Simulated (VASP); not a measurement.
# Cr16B (a cell with a defect) in VASP: single point with PBE+D3(BJ)

Aim: the single point of Cr16B (a cell with a defect) with PBE+D3(BJ).

All numbers are computed with VASP 6.6.1; they aren't measurements. Logs are shortened: lines on timing, memory, paths and dates and some standing lists are left out, and cuts for length are marked.

## Step 1: The cell of the first run

The cell holds a defect, 17 atoms: a = 5.760 Å, b = 5.760 Å, c = 5.760 Å, α = 90.00°, β = 90.00°, γ = 90.00°.

## Step 2: Single point, PBE+D3(BJ), collinear spin, ferromagnetic start

Input file INCAR:

```
PREC     = Accurate       # precision mode
ENCUT    = 520            # plane-wave cutoff, eV
EDIFF    = 1E-6           # SCF threshold, eV
ISMEAR   = -1             # smearing method
SIGMA    = 0.1            # smearing width, eV
LREAL    = Auto         
LASPH    = True           # aspherical terms in the spheres
NELM     = 150            # most SCF steps
ALGO     = Normal         # electronic algorithm
ISIF     = 2              # what is computed and relaxed
LWAVE    = False          # write WAVECAR
LCHARG   = False          # write CHGCAR
ISPIN    = 2              # spin polarisation
MAGMOM   = 1.5 1.5 1.5 1.5 1.5 1.5 1.5 1.5 1.5 1.5 1.5 1.5 1.5 1.5 1.5 1.5 0 # initial moments
LORBIT   = 11             # projections on sites
LMAXMIX  = 4              # l up to which the mixer works
GGA      = PE             # functional
IVDW     = 12             # dispersion correction
NBANDS   = 116            # bands
```

Input file KPOINTS:

```
Automatic mesh
0
Gamma
  2 2 2
```

Input file POSCAR:

```
Cr16B
1.0
    5.7600000000      0.0000000000      0.0000000000
    0.0000000000      5.7600000000      0.0000000000
    0.0000000000      0.0000000000      5.7600000000
Cr B
16 1
Direct
    0.0314583333      0.0507118056      0.0149652778
    0.5501736111      0.0508680556      0.0146354167
   -0.0109027778      0.5648263889      0.0413715278
    0.0178298611      0.0723437500      0.5121006944
    0.2397916667      0.2915104167      0.2611458333
    0.5028125000      0.5446527778      0.0010937500
    0.4802777778      0.1141666667      0.5335590278
    0.7651562500      0.3069965278      0.2446006944
    0.0155208333      0.5886979167      0.5283159722
    0.2614236111      0.8176562500      0.2587326389
    0.2580902778      0.2729513889      0.7841840278
    0.5165451389      0.4928472222      0.5032291667
    0.7675694444      0.7947048611      0.2555381944
    0.7967361111      0.3090798611      0.7765104167
    0.2658854167      0.7847395833      0.7859548611
    0.7543055556      0.8119965278      0.7497395833
    0.4769791667      0.8003472222      0.5057118056
```

Potentials or basis: VASP PAW PBE potentials, release 64 (Cr_pv, B).

Command:

```bash
cat potpaw_PBE.64/Cr_pv/POTCAR potpaw_PBE.64/B/POTCAR > POTCAR
mpirun -np 1 vasp_std > vasp.out
```

OUTCAR:

```text
PREC = Accurate
   ENCUT = 520
   EDIFF = 1E-6
   ISMEAR = -1
   LREAL = Auto
   LASPH = True
   NELM = 150
   ISIF = 2
   ISPIN = 2
   LORBIT = 11
   GGA = PE
   IVDW = 12
 IVDW          = 12

 ion  position               nearest neighbor table
   1  0.031  0.051  0.015-  11 2.26   5 2.32  10 2.35  15 2.43  14 2.43   8 2.51  13 2.53  16 2.60
                             2 2.77   3 2.81   4 2.87   4 2.90   3 2.98   2 2.99
   2  0.550  0.051  0.015-   8 2.34  16 2.37  13 2.38  14 2.47  11 2.50  10 2.56  15 2.60   5 2.67
                             1 2.77   7 2.82   6 2.86   6 2.93   1 2.99   7 3.04
   3  0.989  0.565  0.041-  13 2.21   8 2.29  14 2.39  10 2.48   5 2.48  15 2.51  16 2.58  11 2.72
                             9 2.81   6 2.81   1 2.81   9 2.96   6 2.97   1 2.98
   4  0.018  0.072  0.512-   5 2.31  11 2.39  14 2.41  10 2.50   8 2.51  16 2.54  13 2.61   7 2.68
                            15 2.70   9 2.79   1 2.87   1 2.90   9 2.98   7 3.11
   5  0.240  0.292  0.261-   4 2.31   1 2.32   7 2.33  12 2.41   3 2.48   6 2.58   9 2.64   2 2.67
                            10 2.73   8 2.74  11 2.75  11 3.02   8 3.03  10 3.03
   6  0.503  0.545  0.001-  15 2.30  11 2.45   8 2.47  14 2.53  13 2.56  16 2.56  10 2.57   5 2.58
                             3 2.81   2 2.86  12 2.88  12 2.91   2 2.93   3 2.97
   7  0.480  0.114  0.534-  17 1.81  11 2.14  12 2.20   5 2.33  14 2.56   8 2.59  10 2.65  16 2.66
                             4 2.68  15 2.69   2 2.82  13 2.95   2 3.04   4 3.11
   8  0.765  0.307  0.245-   3 2.29  12 2.33   2 2.34   6 2.47   1 2.51   4 2.51   7 2.59  14 2.70
                             9 2.72   5 2.74  13 2.81  13 2.95   5 3.03  14 3.07
   9  0.016  0.589  0.528-  16 2.35  15 2.36  13 2.43  10 2.48  14 2.50   5 2.64   8 2.72  11 2.73
                             4 2.79   3 2.81  12 2.93  12 2.94   3 2.96   4 2.98
  10  0.261  0.818  0.259-  17 1.89   1 2.35   3 2.48   9 2.48   4 2.50   2 2.56   6 2.57   7 2.65
                            15 2.73   5 2.73  12 2.76  13 2.85  13 2.92   5 3.03  15 3.04
  11  0.258  0.273  0.784-   7 2.14   1 2.26   4 2.39   6 2.45   2 2.50  12 2.54  14 2.67   3 2.72
                             9 2.73   5 2.75  15 2.81  15 2.95   5 3.02  14 3.11
  12  0.517  0.493  0.503-  17 1.79   7 2.20   8 2.33   5 2.41  14 2.49  11 2.54  13 2.67  16 2.70
                            15 2.75  10 2.76   6 2.88   6 2.91   9 2.93   9 2.94
  13  0.768  0.795  0.256-  17 2.21   3 2.21   2 2.38   9 2.43   1 2.53   6 2.56   4 2.61  12 2.67
                             8 2.81  10 2.85  16 2.85  16 2.92  10 2.92   7 2.95   8 2.95
  14  0.797  0.309  0.777-   3 2.39   4 2.41   1 2.43   2 2.47  12 2.49   9 2.50   6 2.53   7 2.56
                            11 2.67   8 2.70  16 2.88  16 2.91   8 3.07  11 3.11
  15  0.266  0.785  0.786-  17 2.02   6 2.30   9 2.36   1 2.43   3 2.51   2 2.60   7 2.69   4 2.70
                            10 2.73  12 2.75  11 2.81  16 2.83  11 2.95  16 2.96  10 3.04
  16  0.754  0.812  0.750-  17 2.13   9 2.35   2 2.37   4 2.54   6 2.56   3 2.58   1 2.60   7 2.66
                            12 2.70  15 2.83  13 2.85  14 2.88  14 2.91  13 2.92  15 2.96
  17  0.477  0.800  0.506-  12 1.79   7 1.81  10 1.89  15 2.02  16 2.13  13 2.21

  LATTYP: Found a simple cubic cell.
 ALAT       =     5.7600000000

  Lattice vectors:

 A1 = (   5.7600000000,   0.0000000000,   0.0000000000)
 A2 = (   0.0000000000,   5.7600000000,   0.0000000000)
 A3 = (   0.0000000000,   0.0000000000,   5.7600000000)

Analysis of symmetry for initial positions (statically):
[... 1106 lines left out ...]
 Fermi energy:        10.8395444352

 spin component 2

 k-point     1 :       0.0000    0.0000    0.0000
  band No.  band energies     occupation
      1     -32.8654      1.00000
      2     -32.7688      1.00000
      3     -32.7409      1.00000
      4     -32.7401      1.00000
      5     -32.7160      1.00000
      6     -32.6902      1.00000
[... 885 lines left out ...]
    108      11.8910      0.00003
    109      11.9572      0.00001
 [bands above 109 left out]

------------------------ aborting loop because EDIFF is reached ----------------------------------------

 Edisp (eV)   -8.16010

 E8    (eV) :    -3.5996

  FORCE on cell =-STRESS in cart. coord.  units (eV):
  Direction    XX          YY          ZZ          XY          YZ          ZX
  --------------------------------------------------------------------------------------
  -------------------------------------------------------------------------------------
  Total      -4.25707    10.19666    -3.58925    -1.53424     0.50963     0.59385
  in kB     -35.69065    85.48717   -30.09174   -12.86287     4.27270     4.97878
  external pressure =        6.57 kB  Pullay stress =        0.00 kB

 VOLUME and BASIS-vectors are now :
 -----------------------------------------------------------------------------
  energy-cutoff  :      520.00
  volume of cell :      191.10
      direct lattice vectors                 reciprocal lattice vectors
     5.760000000  0.000000000  0.000000000     0.173611111  0.000000000  0.000000000
     0.000000000  5.760000000  0.000000000     0.000000000  0.173611111  0.000000000
     0.000000000  0.000000000  5.760000000     0.000000000  0.000000000  0.173611111

 POSITION                                       TOTAL-FORCE (eV/Angst)
 -----------------------------------------------------------------------------------
      0.18120      0.29210      0.08620        -0.909423     -0.042481      0.224507
      3.16900      0.29300      0.08430        -1.511569      0.306837     -0.042232
      5.69720      3.25340      0.23830         1.514841     -0.706084     -1.610059
      0.10270      0.41670      2.94970        -1.037575     -0.296572      0.136923
      1.38120      1.67910      1.50420         0.704516      1.397939     -0.507701
      2.89620      3.13720      0.00630         0.025039      0.070996      0.962160
[... 9 lines left out ...]
      4.34480      4.67710      4.31850         0.370125     -0.220626      0.378234
      2.74740      4.61000      2.91290         1.928326      0.468433      0.688005
 -----------------------------------------------------------------------------------
    total drift:                                0.007752      0.005286      0.002301

  FREE ENERGIE OF THE ION-ELECTRON SYSTEM (eV)
  ---------------------------------------------------
  free  energy   TOTEN  =      -163.7352209017 eV

  energy  without entropy=     -163.3309317722  energy(sigma->0) =     -163.53307634

 total charge

# of ion       s       p       d       tot
------------------------------------------
    1        0.457   6.405   4.314  11.176
    2        0.434   6.374   4.240  11.048
    3        0.450   6.393   4.301  11.144
    4        0.433   6.373   4.237  11.044
    5        0.449   6.390   4.290  11.129
    6        0.423   6.364   4.208  10.995
[... 9 lines left out ...]
   16        0.408   6.383   4.227  11.018
   17        0.835   1.377   0.000   2.212
--------------------------------------------------
tot          7.864 103.755  68.686 180.305

 magnetization (x)

# of ion       s       p       d       tot
------------------------------------------
    1       -0.000   0.000  -0.003  -0.003
    2       -0.000  -0.000  -0.004  -0.004
    3       -0.000   0.000  -0.003  -0.003
    4       -0.000  -0.000  -0.004  -0.004
    5        0.000   0.000   0.003   0.003
    6       -0.000  -0.000  -0.005  -0.005
[... 9 lines left out ...]
   16        0.000   0.000   0.004   0.004
   17       -0.000  -0.000   0.000  -0.000
--------------------------------------------------
tot         -0.000  -0.000  -0.001  -0.001
```

OSZICAR:

```text
N       E                     dE             d eps       ncg     rms          rms(c)
DAV:   1     0.294876130270E+04    0.29488E+04   -0.10562E+05  3712   0.212E+03
DAV:   2     0.750173478607E+02   -0.28737E+04   -0.28072E+04  3712   0.666E+02
DAV:   3    -0.168045861075E+03   -0.24306E+03   -0.23180E+03  4832   0.200E+02
[... 18 lines left out ...]
DAV:  22    -0.155575140981E+03   -0.14324E-04   -0.17204E-04  5112   0.864E-02    0.542E-02
DAV:  23    -0.155575118039E+03    0.22942E-04   -0.11243E-04  5088   0.759E-02    0.120E-02
DAV:  24    -0.155575118854E+03   -0.81484E-06   -0.24945E-05  4720   0.326E-02    0.188E-02
DAV:  25    -0.155575116248E+03    0.26063E-05   -0.15252E-05  4352   0.275E-02    0.549E-03
DAV:  26    -0.155575116281E+03   -0.33393E-07   -0.19956E-06  2928   0.955E-03
   1 F= -.16373522E+03 E0= -.16353308E+03  d E =-.404289E+00  mag=    -0.0012
```

stdout:

```text
POSCAR found type information on POSCAR CrB
 POSCAR found :  2 types and      17 ions
 scaLAPACK will be used
 LDA part: xc-table for (Slater+PW92), standard interpolation
 POSCAR, INCAR and KPOINTS ok, starting setup
 FFT: planning ... GRIDC
 FFT: planning ... GRID_SOFT
 FFT: planning ... GRID
 WAVECAR not read
 entering main loop
```

Wall time 34 min (1 thread of AMD EPYC (Zen 3), shared host); peak memory 0.54 GiB.

What came out:

```yaml
Free_energy: -163.7352 eV
Pressure: 0.7 GPa
Largest_force: 2.321 eV/Å
Net_moment: 0.00 μB per cell
Valence_electrons_inside_the_program's_atomic_spheres: Cr 11.18, 11.05, 11.14, 11.04, 11.13, 10.99, 11.45, 11.12, 10.98, 11.16, 11.21, 11.36, 11.07, 11.11, 11.02 (each value once); B 2.21
Dispersion_energy_per_atom: -0.480 eV
```

Forces in eV/Å, atoms in the order of the input:
```
Cr  -0.909 -0.042  0.225
Cr  -1.512  0.307 -0.042
Cr   1.515 -0.706 -1.610
Cr  -1.038 -0.297  0.137
Cr   0.705  1.398 -0.508
Cr   0.025  0.071  0.962
Cr   2.170  0.058 -0.547
Cr   0.229 -0.576  0.988
Cr  -0.083 -1.747 -0.118
Cr  -0.718 -0.843 -0.614
Cr  -0.373  2.140  0.334
Cr   0.070 -1.002  0.412
Cr  -0.719  0.909  0.811
Cr  -1.131 -0.062 -0.868
Cr  -0.530  0.144 -0.627
Cr   0.370 -0.221  0.378
B    1.928  0.468  0.688
```

Stress tensor (GPa, compression positive):
```
-3.57 -1.29  0.50
-1.29  8.55  0.43
 0.50  0.43 -3.01
```

Caveat: the k points lie up to 0.55 Å⁻¹ apart; the atoms stand as in a frame of molecular dynamics; the moments typed at the start vanished in this run.
